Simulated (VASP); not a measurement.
Input of a VASP 6.6.1 run:

File INCAR:

```
  PREC = Accurate
  ENCUT = 600
  EDIFF = 1E-8
  ISMEAR = -1
  SIGMA = 0.05
  LREAL = False
  LASPH = True
  NELM = 60
  ALGO = Fast
  ISIF = 3
  LWAVE = False
  LCHARG = False
  NBANDS = 12
  IBRION = 6
  NFREE = 2
  POTIM = 0.015
  NSW = 1
```

Contents of KPOINTS:

```
regular mesh
0
Gamma
  8 8 8
```

POSCAR

```
Ti
1.0
   -1.6410000000      1.6410000000      1.6410000000
    1.6410000000     -1.6410000000      1.6410000000
    1.6410000000      1.6410000000     -1.6410000000
Ti
1
Direct
    0.0000000000      0.0000000000      0.0000000000
```

Potentials or basis: VASP PAW LDA potentials, release 64 (Ti_sv).

Launch:

```sh
$ cat potpaw_LDA.64/Ti_sv/POTCAR > POTCAR
$ mpirun -np 1 vasp_std > vasp.out
```

Problem. What does it give for the elastic constants C11, C12, C44?

Solution. 68, 89, 45 GPa.

Problem. Predict the Voigt bulk modulus.

Solution. 82 GPa.

Elastic tensor in Voigt notation (GPa, in the Cartesian axes of the cell as first typed):
```
68 89 89  0  0  0
89 68 89  0  0  0
89 89 68  0  0  0
 0  0  0 45  0  0
 0  0  0  0 45  0
 0  0  0  0  0 45
```

On the elastic constants: the cell is under a tension of 10.9 GPa (a pressure of −10.9 GPa), the mean of the first three numbers on OUTCAR's first "in kB" line. By convention, VASP's IBRION = 6 tables give the curvature of the energy in logarithmic strain, while the moduli and stability follow from the slopes of stress against strain. In a stressed cell the two differ by the pressure in the nine constants of the upper-left block (C11, C12, …, C33). So 10.9 GPa was taken from those nine, and the others, such as C44, are unchanged. That makes C11 68 GPa in place of 79, and the Voigt bulk modulus 82 GPa in place of 93.

Caveat: the cell is under stress, which shifts elastic constants; the elastic tensor has a negative eigenvalue, so either the cell is unstable as it stands or the mesh is too thin.

Time and hardware: the LDA elastic-constant run behind this took 6.4 min on one MPI rank of Intel Xeon Platinum 8488C (Sapphire Rapids). The host was shared with other jobs, which can slow a run.
